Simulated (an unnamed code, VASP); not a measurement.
# One calculation of I, two programs

```
CELL_PARAMETERS angstrom
0.00000 2.36560 3.90984
2.19225 0.00000 3.90984
2.19225 2.36560 0.00000
ATOMIC_POSITIONS crystal
I 0.00000 0.00000 0.00000
```

Alike in both runs: task relaxation of cell and atoms; functional RPBE; k mesh 9 × 9 × 9; occupations fermi-dirac, width 0.05 eV; no spin polarisation.

|  | VASP | unnamed code |
| --- | --- | --- |
| version | VASP 6.6.1 | unnamed code |
| potentials or method | VASP PAW PBE potentials, release 64 (I) | unnamed-code PAW |
| plane-wave cutoff (eV) | 600 | 420 |
| valence electrons in the cell | 7 | 17 |

VASP gave:

```
relaxed volume (Å³/atom)                                        : 60.46
relaxed length of the cell vector where the two differ most in proportion (Å) : 6.087
```

What did the unnamed code give for the same quantities?

Relaxed volume (Å³/atom): 60.18; relaxed length of the cell vector where the two differ most in proportion (Å): 6.052.

VASP's potentials were made for PBE, not for RPBE. VASP's potentials hold 7 valence electrons a cell and the unnamed code's 17, so a difference there can come from the potentials and not from the codes.

Neither program's run includes spin-orbit coupling. Noted on VASP's run: the volume moved by over 15 %. Noted on the unnamed code's run: the volume moved by over 15 %; the plane-wave basis is chosen anew once the cell has moved, so the energies of steps on either side of that aren't comparable.

Run times:

|  | VASP | unnamed code |
| --- | --- | --- |
| wall time | not given | 31 s |
| run on | 1 core | 2 threads |
| processor | AMD EPYC 9R45 (Zen 5) | Intel Xeon at 2.7 GHz |
| launch command | `mpirun -np 1 vasp_std > vasp.out` | `dft run input.yaml --threads 2 --pin off --max-ram 5632MiB --backend cpu --events-out ev --progress --plain --runs-dir out` |

Each time is that of a single run on a host shared with other jobs, which can slow it. The unnamed code's time covers its whole relaxation, of 20 steps. The unnamed code was a development build. These times show the scale of the cost.
